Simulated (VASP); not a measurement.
Write the native input for VASP 6.6.1 that does the following.

| Quantity | Value |
| --- | --- |
| Task | single point |
| Functional | PBE |
| Potentials or basis | VASP PAW PBE potentials, release 64 (Li_sv, Al, O) |
| Cutoff | 750 eV |
| k mesh | 5 × 5 × 6 |
| Occupations | gaussian, width 0.2 eV |
| Spin | no spin polarisation |
| Dipole correction | no |
| Further INCAR settings | ALGO = Normal; EDIFF = 1e-06; NBANDS = 16 |

The structure of Li2AlO lies in POSCAR:

```
Li2AlO
1.0
    4.8122851871      0.0000000000      0.0000000000
    0.0000000000      4.8122851871      0.0000000000
    0.0000000000      0.0000000000      2.5972033127
Li Al O
2 1 1
Direct
    0.5000000000      0.0000000000      0.0000000000
    0.0000000000      0.5000000000      0.0000000000
    0.0000000000      0.0000000000      0.0000000000
    0.5000000000      0.5000000000      0.5000000000
```

The cell was generated, and may not be a known phase.

One way to write it, as run:

INCAR

```
SYSTEM = Li2AlO
  PREC = Accurate
  ENCUT = 750
  EDIFF = 1E-6
  ISMEAR = 0
  SIGMA = 0.2
  LREAL = .FALSE.
  LASPH = .TRUE.
  NELM = 120
  ALGO = Normal
  ISIF = 2
  LWAVE = .FALSE.
  LCHARG = .TRUE.
  GGA = PE
  LELF = .TRUE.
  LVHAR = .TRUE.
  NBANDS = 16
  GGA_COMPAT = .FALSE.
```

KPOINTS

```
regular mesh
0
G
  5 5 6
  0 0 0
```

Potentials or basis: VASP PAW PBE potentials, release 64 (Li_sv, Al, O).

The run is started by

```bash
$ cat potpaw_PBE.64/Li_sv/POTCAR potpaw_PBE.64/Al/POTCAR potpaw_PBE.64/O/POTCAR > POTCAR
$ mpirun -np 1 vasp_std > vasp.out
```

It gave:

* Pressure: 0.1 GPa
* Band gap on the k mesh: zero (an odd number of electrons rules out a gap without spin polarisation)

Caveat: the k points lie up to 0.40 Å⁻¹ apart, too coarse for converged energies and pressures of a metal.

Wall time 32 s on 1 thread of Intel(R) Xeon(R) Processor (Emerald Rapids), with other jobs on the host, peak memory 0.23 GiB.
